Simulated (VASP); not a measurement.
Write the native input for VASP 6.6.1 that does the following.

```yaml
Task: single point
Functional: PBE
Potentials_or_basis: VASP PAW PBE potentials, release 64 (Li_sv, Zr_sv, N)
Cutoff: 520 eV
k_mesh: 6 × 6 × 4
Occupations: gaussian, width 0.1 eV
Spin: no spin polarisation
Dipole_correction: no
Further_INCAR_settings: ALGO = Normal; EDIFF = 1e-06; NBANDS = 21
```

The structure of Li3ZrN lies in POSCAR:

```
Li3ZrN
1.0
    4.1603571900      0.0000000000      0.0000000000
   -2.0801786000      3.6029750200      0.0000000000
    0.0000000000      0.0000000000      4.6485874500
Li Zr N
3 1 1
Direct
    0.5000000000      0.0000000000      0.5000000000
    0.0000000000      0.5000000000      0.5000000000
    0.5000000000      0.5000000000      0.5000000000
    0.0000000000      0.0000000000      0.0000000000
    0.0000000000      0.0000000000      0.5000000000
```

The cell was generated, and may not be a known phase.

One way to write it, as run:

INCAR

```
SYSTEM = Li3ZrN
PREC = Accurate ; ENCUT = 520
EDIFF = 1E-6 ; ISMEAR = 0
SIGMA = 0.1 ; LREAL = .FALSE.
LASPH = .TRUE. ; NELM = 100
ALGO = Normal ; ISIF = 2
LWAVE = .FALSE. ; LCHARG = .FALSE.
GGA = PE ; NBANDS = 21
```

KPOINTS

```
Automatic mesh
0
G
  6 6 4
  0 0 0
```

Potentials or basis: VASP PAW PBE potentials, release 64 (Li_sv, Zr_sv, N).

The run is started by

```console
$ cat potpaw_PBE.64/Li_sv/POTCAR potpaw_PBE.64/Zr_sv/POTCAR potpaw_PBE.64/N/POTCAR > POTCAR
$ mpirun -np 1 vasp_std > vasp.out
```

It gave:

```json
{"Band gap on the k mesh": "zero (bands 13 and 14 overlap by 0.89 eV)"}
```

It took 41 s on 1 thread of Oxide Virtual Turin-like Processor, on a shared host, peak memory 0.16 GiB.
